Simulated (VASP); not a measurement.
# WC in VASP: a series of runs

Runs on WC. Level: PBE. Tasks: single point.

All numbers are computed with VASP 6.6.1; they aren't measurements. Logs are shortened: lines on timing, memory, paths and dates and some standing lists are left out, and cuts for length are marked.

## (1) The cell of the first run

The typed cell holds 2 atoms: a = 2.926 Å, b = 2.926 Å, c = 2.843 Å, α = 90.00°, β = 90.00°, γ = 120.00°.

The cell was generated, and may not be a known phase.

## (2) Single point, PBE

File INCAR:

```
PREC     = Accurate       # precision mode
ENCUT    = 1300           # plane-wave cutoff, eV
EDIFF    = 1E-6           # SCF threshold, eV
ISMEAR   = 0              # smearing method
SIGMA    = 0.2            # smearing width, eV
LREAL    = F              # projectors in reciprocal space
LASPH    = T              # aspherical terms in the spheres
NELM     = 120            # most SCF steps
ALGO     = Normal         # electronic algorithm
ISIF     = 2              # what is computed and relaxed
LWAVE    = F              # write WAVECAR
LCHARG   = T              # write CHGCAR
GGA      = PE             # functional
LELF     = T              # ELF
LVHAR    = T            
NBANDS   = 16             # bands
GGA_COMPAT= F
```

File KPOINTS:

```
Automatic mesh
0
Gamma
  7 7 5
```

File POSCAR:

```
WC
1.0
    2.9263348885      0.0000000028      0.0000000000
   -1.4631674466      2.5342803521      0.0000000000
    0.0000000000      0.0000000000      2.8432683019
W C
1 1
Direct
    0.6666666667      0.3333333333      0.5287937305
    0.3333333333      0.6666666667      1.0289099395
```

Potentials or basis: VASP PAW PBE potentials, release 64 (W_sv, C_h).

The run is started by

```bash
$ cat potpaw_PBE.64/W_sv/POTCAR potpaw_PBE.64/C_h/POTCAR > POTCAR
$ mpirun -np 1 vasp_std > vasp.out
```

OUTCAR:

```text
PREC = Accurate
   ENCUT = 1300
   EDIFF = 1E-6
   ISMEAR = 0
   LREAL = F
   LASPH = T
   NELM = 120
   ISIF = 2
   GGA = PE

 ion  position               nearest neighbor table
   1  0.667  0.333  0.529-   2 2.21   2 2.21   2 2.21   2 2.21   2 2.21   2 2.21
   2  0.333  0.667  0.029-   1 2.21   1 2.21   1 2.21   1 2.21   1 2.21   1 2.21

  LATTYP: Found a hexagonal cell.
 ALAT       =     2.9263348885
 C/A-ratio  =     0.9716141215

  Lattice vectors:

 A1 = (   2.9263348885,   0.0000000028,   0.0000000000)
 A2 = (  -1.4631674466,   2.5342803521,   0.0000000000)
 A3 = (   0.0000000000,   0.0000000000,   2.8432683019)

Analysis of symmetry for initial positions (statically):
=====================================================================
 Subroutine PRICEL returns:
 Original cell was already a primitive cell.

 Routine SETGRP: Setting up the symmetry group for a
 hexagonal supercell.

 Subroutine GETGRP returns: Found  6 space group operations
 (whereof  6 operations were pure point group operations)
 out of a pool of 24 trial point group operations.

The static configuration has the point symmetry C_3v.

Analysis of symmetry for dynamics (positions and initial velocities):
=====================================================================
 Subroutine PRICEL returns:
 Original cell was already a primitive cell.

 Routine SETGRP: Setting up the symmetry group for a
 hexagonal supercell.

 Subroutine GETGRP returns: Found  6 space group operations
 (whereof  6 operations were pure point group operations)
 out of a pool of 24 trial point group operations.

The dynamic configuration has the point symmetry C_3v.

 Subroutine INISYM returns: Found  6 space group operations
 (whereof  6 operations are pure point group operations),
 and found     1 'primitive' translations

----------------------------------------------------------------------------------------

                                     Primitive cell

  volume of cell :      21.0861

  direct lattice vectors                    reciprocal lattice vectors
     2.926334889  0.000000003  0.000000000     0.341724388  0.197294668  0.000000000
    -1.463167447  2.534280352  0.000000000    -0.000000000  0.394589335  0.000000000
     0.000000000  0.000000000  2.843268302     0.000000000  0.000000000  0.351707927

  length of vectors
     2.926334889  2.926334889  2.843268302     0.394589335  0.394589335  0.351707927

  position of ions in fractional coordinates (direct lattice)
     0.666666667  0.333333333  0.528793730
     0.333333333  0.666666667  0.028909939

  ion indices of the primitive-cell ions
   primitive index   ion index
                 1           1
                 2           2

----------------------------------------------------------------------------------------

 KPOINTS: Automatic mesh

Automatic generation of k-mesh.
 Grid dimensions read from file:
 generate k-points for:    7    7    5

 Generating k-lattice:

  Cartesian coordinates                     Fractional coordinates (reciprocal lattice)
     0.048817770  0.028184953  0.000000000     0.142857143  0.000000000  0.000000000
    -0.000000000  0.056369905  0.000000000     0.000000000  0.142857143  0.000000000
     0.000000000  0.000000000  0.070341585     0.000000000  0.000000000  0.200000000

  Length of vectors
     0.056369905  0.056369905  0.070341585

  Shift w.r.t. Gamma in fractional coordinates (k-lattice)
     0.000000000  0.000000000  0.000000000

 Subroutine IBZKPT returns following result:
 ===========================================

 Found     32 irreducible k-points:

 Following reciprocal coordinates:
            Coordinates               Weight
  0.000000  0.000000  0.000000      1.000000
  0.142857  0.000000  0.000000      6.000000
  0.285714  0.000000  0.000000      6.000000
  0.428571  0.000000  0.000000      6.000000
  0.142857  0.142857  0.000000      6.000000
  0.285714  0.142857  0.000000     12.000000
[... 16 lines left out ...]
  0.000000  0.142857  0.400000      6.000000
  0.285714  0.000000  0.400000      6.000000
 [... further k-points ...]
   k-points           NKPTS =     32   k-points in BZ     NKDIM =     32   number of bands    NBANDS=     16
   number of dos      NEDOS =    301   number of ions     NIONS =      2
   total plane-waves  NPLWV =  46656
   dimension x,y,z NGX =    36 NGY =   36 NGZ =   36
   dimension x,y,z NGXF=    72 NGYF=   72 NGZF=   72
   ions per type =               1   1
   NGX,Y,Z   is equivalent  to a cutoff of  20.45, 20.45, 21.05 a.u.
   NGXF,Y,Z  is equivalent  to a cutoff of  40.90, 40.90, 42.10 a.u.
 SYSTEM =  unknown system
   PREC   = accura    normal or accurate (medium, high low for compatibility)
   ISTART =      0    job   : 0-new  1-cont  2-samecut
   ICHARG =      2    charge: 1-file 2-atom 10-const
   ISPIN  =      1    spin polarized calculation?
   LNONCOLLINEAR =      F non collinear calculations
   LSORBIT =      F    spin-orbit coupling
   LASPH  =      T    aspherical Exc in radial PAW
   ENCUT  = 1300.0 eV  95.55 Ry    9.77 a.u.   8.60  8.60  8.36*2*pi/ulx,y,z
   NELM   =    120;   NELMIN=  2; NELMDL= -5     # of ELM steps
   EDIFF  = 0.1E-05   stopping-criterion for ELM
   LREAL  =      F    real-space projection
[... 7 lines left out ...]
   TEBEG  =    0.0;   TEEND  =   0.0 temperature during run
   PSTRESS=    0.0 pullay stress
   NELECT =      18.0000    total number of electrons
   NUPDOWN=      -1.0000    fix difference up-down
   EMIN   =  10.00;   EMAX   =-10.00  energy-range for DOS
   EFERMI =   0.00;   METHOD = LEGACY
   ISMEAR =     0;   SIGMA  =   0.20  broadening in eV -4-tet -1-fermi 0-gaus
   EFERMI_NEDOS =   21; number of points for ismear=-14 and -15
   IALGO  =     38    algorithm
   IMIX   =      4    mixing-type and parameters
     AMIX     =   0.40;   BMIX     =  1.00
     AMIX_MAG =   1.60;   BMIX_MAG =  1.00
  volume/ion in A,a.u.               =      10.54        71.15
  Fermi-wavevector in a.u.,A,eV,Ry     =   1.552983  2.934713 32.813954  2.411758
  Thomas-Fermi vector in A             =   2.657280
   LORBIT       =      0    0 simple, 1 ext, 2 COOP (PROOUT), +10 PAW based schemes
   GGA     = PE    functional components
   LHFCALC =     F    Hartree Fock is set to
   AEXX    =    0.0000 exact exchange contribution
   IVDW    =     0    specifies the selected vdW correction
   LEPSILON=     F    determine dielectric tensor
   LRPA    =     F    only Hartree local field effects (RPA)
 non-spin polarized calculation
 Gauss-broadening in eV      SIGMA  =   0.20
  energy-cutoff  :     1300.00
  volume of cell :       21.09
 maximum number of plane-waves:      2263
 NGX is ok and might be reduce to    36

 number of electron      18.0000000 magnetization

 Free energy of the ion-electron system (eV)
  ---------------------------------------------------
  ext. energy  EPLUGINS =         0.00000000
  ---------------------------------------------------
  free energy    TOTEN  =       -22.45244213 eV

  energy without entropy =      -22.44525928  energy(sigma->0) =      -22.44885070

 E-fermi :  11.2804     XC(G=0): -13.7456

 val. band max:       11.2758753860   @ k =   0.0000   0.1429   0.4000
 cond. band min:      11.2996831953   @ k =   0.0000   0.0000   0.0000
 fundamental gap:      0.0238078093
 Fermi energy:        11.2804231943

 k-point     1 :       0.0000    0.0000    0.0000
  band No.  band energies     occupation
      1     -62.8622      2.00000
      2     -26.8506      2.00000
      3     -26.7428      2.00000
      4     -26.7428      2.00000
      5      -3.1575      2.00000
      6       6.9551      2.00000
[... 8 lines left out ...]
     15      25.3927      0.00000
     16      27.7263      0.00000

 k-point     2 :       0.1429    0.0000    0.0000
  band No.  band energies     occupation
      1     -62.8522      2.00000
      2     -26.8919      2.00000
      3     -26.8314      2.00000
      4     -26.7768      2.00000
      5      -2.6504      2.00000
      6       6.7552      2.00000
[... 8 lines left out ...]
     15      24.7851      0.00000
     16      28.7805      0.00000

 k-point     3 :       0.2857    0.0000    0.0000
  band No.  band energies     occupation
      1     -62.8298      2.00000
      2     -27.2152      2.00000
      3     -26.8524      2.00000
      4     -26.7881      2.00000
      5      -1.3808      2.00000
      6       5.3803      2.00000
[... 8 lines left out ...]
     15      25.4820      0.00000
     16      28.5783      0.00000

 k-point     4 :       0.4286    0.0000    0.0000
  band No.  band energies     occupation
      1     -62.8118      2.00000
      2     -27.4640      2.00000
      3     -26.9122      2.00000
      4     -26.7532      2.00000
      5      -0.1038      2.00000
      6       4.3601      2.00000
[... 8 lines left out ...]
     15      24.4284      0.00000
     16      28.5228      0.00000

 k-point     5 :       0.1429    0.1429    0.0000
  band No.  band energies     occupation
      1     -62.8361      2.00000
      2     -27.1062      2.00000
      3     -26.8533      2.00000
      4     -26.8002      2.00000
      5      -1.7511      2.00000
      6       5.8070      2.00000
[... 8 lines left out ...]
     15      25.0330      0.00000
     16      29.2621      0.00000

 k-point     6 :       0.2857    0.1429    0.0000
  band No.  band energies     occupation
      1     -62.8159      2.00000
      2     -27.3495      2.00000
      3     -26.9633      2.00000
      4     -26.7610      2.00000
      5      -0.3946      2.00000
      6       4.7800      2.00000
[... 8 lines left out ...]
     15      26.1999      0.00000
     16      27.4472      0.00000

 k-point     7 :       0.4286    0.1429    0.0000
  band No.  band energies     occupation
      1     -62.8068      2.00000
      2     -27.4538      2.00000
      3     -27.0131      2.00000
      4     -26.7435      2.00000
      5       0.3768      2.00000
      6       4.3363      2.00000
[... 8 lines left out ...]
     15      24.7116      0.00000
     16      28.5681      0.00000

 k-point     8 :       0.2857    0.2857    0.0000
  band No.  band energies     occupation
      1     -62.8046      2.00000
      2     -27.3557      2.00000
      3     -27.1556      2.00000
      4     -26.7392      2.00000
      5       0.6248      2.00000
      6       4.6031      2.00000
[... 8 lines left out ...]
     15      26.3504      0.00000
     16      27.6887      0.00000

 k-point     9 :       0.0000    0.0000    0.2000
  band No.  band energies     occupation
      1     -62.8486      2.00000
      2     -27.1072      2.00000
      3     -26.7203      2.00000
      4     -26.7203      2.00000
      5      -2.2398      2.00000
      6       6.1922      2.00000
[... 8 lines left out ...]
     15      27.0455      0.00000
     16      28.6685      0.00000
[... 172 lines left out ...]
 k-point    19 :       0.4286    0.1429    0.2000
  band No.  band energies     occupation
      1     -62.7937      2.00000
      2     -27.4174      2.00000
      3     -26.9861      2.00000
      4     -26.9772      2.00000
      5       0.4204      2.00000
      6       4.4747      2.00000
[... 8 lines left out ...]
     15      24.3454      0.00000
     16      28.0132      0.00000

 k-point    20 :       0.2857    0.2857    0.2000
  band No.  band energies     occupation
      1     -62.7915      2.00000
      2     -27.3211      2.00000
      3     -27.1247      2.00000
      4     -26.9732      2.00000
      5       0.5573      2.00000
      6       5.3587      2.00000
[... 8 lines left out ...]
     15      24.8871      0.00000
     16      27.4917      0.00000

 k-point    21 :       0.0000    0.0000    0.4000
  band No.  band energies     occupation
      1     -62.8265      2.00000
      2     -27.5027      2.00000
      3     -26.6835      2.00000
      4     -26.6835      2.00000
      5      -0.0278      2.00000
      6       3.5566      2.00000
[... 8 lines left out ...]
     15      24.4836      0.00000
     16      29.2949      0.00000

 k-point    22 :       0.1429    0.0000    0.4000
  band No.  band energies     occupation
      1     -62.8168      2.00000
      2     -27.4743      2.00000
      3     -26.8241      2.00000
      4     -26.7155      2.00000
      5       0.0692      2.00000
      6       3.9322      2.00000
[... 8 lines left out ...]
     15      25.3024      0.00000
     16      28.2087      0.00000

 k-point    23 :       0.0000    0.1429    0.4000
  band No.  band energies     occupation
      1     -62.8168      2.00000
      2     -27.4743      2.00000
      3     -26.8241      2.00000
      4     -26.7155      2.00000
      5       0.0691      2.00000
      6       3.9323      2.00000
[... 8 lines left out ...]
     15      25.3022      0.00000
     16      28.2092      0.00000

 k-point    24 :       0.2857    0.0000    0.4000
  band No.  band energies     occupation
      1     -62.7949      2.00000
      2     -27.4100      2.00000
      3     -27.1304      2.00000
      4     -26.7868      2.00000
      5       0.1212      2.00000
      6       4.6303      2.00000
[... 8 lines left out ...]
     15      25.3739      0.00000
     16      27.8098      0.00000

 [... further k-points ...]

------------------------ aborting loop because EDIFF is reached ----------------------------------------

  FORCE on cell =-STRESS in cart. coord.  units (eV):
  Direction    XX          YY          ZZ          XY          YZ          ZX
  --------------------------------------------------------------------------------------
  -------------------------------------------------------------------------------------
  Total        0.1131752      0.1131752      0.1438532      0.0000000     -0.0000000      0.0000000
  in kB        8.5993428      8.5993428     10.9303357      0.0000000     -0.0000000      0.0000000
  external PRESSURE =       9.3763404 kB  Pullay stress =       0.0000000 kB

 VOLUME and BASIS-vectors are now :
 -----------------------------------------------------------------------------
  energy-cutoff  :     1300.00
  volume of cell :       21.09
      direct lattice vectors                 reciprocal lattice vectors
     2.926334889  0.000000003  0.000000000     0.341724388  0.197294668  0.000000000
    -1.463167447  2.534280352  0.000000000    -0.000000000  0.394589335  0.000000000
     0.000000000  0.000000000  2.843268302     0.000000000  0.000000000  0.351707927

 POSITION                                       TOTAL-FORCE (eV/Angst)
 -----------------------------------------------------------------------------------
      1.46317      0.84476      1.50350         0.000000      0.000000      0.004413
     -0.00000      1.68952      0.08220        -0.000000     -0.000000     -0.004413
 -----------------------------------------------------------------------------------
    total drift:                               -0.000000      0.000000      0.000011

  FREE ENERGIE OF THE ION-ELECTRON SYSTEM (eV)
  ---------------------------------------------------
  free  energy   TOTEN  =       -22.4524421258 eV

  energy  without entropy=      -22.4452592792  energy(sigma->0) =      -22.44885070
```

It took 34 s on 1 thread of Intel Xeon Platinum 8375C at 2.90GHz (Ice Lake), shared host; peak memory 0.24 GiB.

What came out:

| Item | Value |
| --- | --- |
| Free energy | -22.4524 eV |
| Pressure | 0.9 GPa |
| Largest force | 0.004 eV/Å |
| Band gap on the k mesh | zero (bands 9 and 10 overlap by 0.89 eV) |

Forces on the atoms (eV/Å):
```
W    0.000  0.000  0.004
C    0.000  0.000 -0.004
```

Levels at points of the mesh, in eV from the Fermi level:
```csv
k point,band 6,band 7,band 8,band 9,band 10,band 11,band 12,band 13
"(0.00, 0.00, 0.00)",-4.33,-3.40,-3.40,0.02,3.06,3.06,5.45,5.45
```

Caveat: the k points lie up to 0.44 Å⁻¹ apart, too coarse for converged energies and pressures of a metal; spin-orbit coupling is left out, which moves the levels of the heavy elements.

## (3) Single point, PBE

File INCAR:

```
  PREC = Accurate
  ENCUT = 1300
  EDIFF = 1E-6
  ISMEAR = 0
  SIGMA = 0.2
  LREAL = F
  LASPH = T
  NELM = 120
  ALGO = Normal
  ISIF = 2
  LWAVE = F
  LCHARG = F
  GGA = PE
  NBANDS = 16
  GGA_COMPAT = F
```

KPOINTS is that of step 2.

File POSCAR:

```
WC
1.0
    2.8405894431     -0.0884855763     -0.1210436002
    0.0956249548      2.9169880607      0.0782764826
    0.1538934568      1.3945097924      2.5719025879
W C
1 1
Direct
    0.4573653224      0.1749898843      0.5651456193
    0.9573504676      0.5087580957      0.8983772707
```

Potentials or basis: VASP PAW PBE potentials, release 64 (W_sv, C_h).

The run is started by

```bash
$ cat potpaw_PBE.64/W_sv/POTCAR potpaw_PBE.64/C_h/POTCAR > POTCAR
$ mpirun -np 1 vasp_std > vasp.out
```

Wall time 4.3 min (1 thread of AMD EPYC, shared host); peak memory 0.3 GiB.

It converged, with:

```yaml
Free_energy: -22.4550 eV
Pressure: 1.1 GPa
Band_gap_on_the_k_mesh: zero (bands 9 and 10 overlap by 1.04 eV)
```

Forces on the atoms (eV/Å):
```
W   -0.001  0.003 -0.001
C    0.001 -0.003  0.001
```

Stress tensor (GPa, compression positive):
```
 1.51 -0.14 -0.05
-0.14  1.24  0.10
-0.05  0.10  0.66
```

Levels at points of the mesh, in eV from the Fermi level:
| k point | band 5 | band 6 | band 7 | band 8 | band 9 | band 10 | band 11 | band 12 | band 13 | band 14 |
| --- | --- | --- | --- | --- | --- | --- | --- | --- | --- | --- |
| (0.00, 0.00, 0.00) | -14.48 | -4.37 | -3.46 | -3.40 | -0.03 | 3.02 | 3.03 | 5.40 | 5.43 | 6.12 |

Caveat: the k points lie up to 0.44 Å⁻¹ apart, too coarse for converged energies and pressures of a metal; spin-orbit coupling is left out, which moves the levels of the heavy elements.

The gap in the log of VASP goes by the Fermi energy; the results here count the filled bands.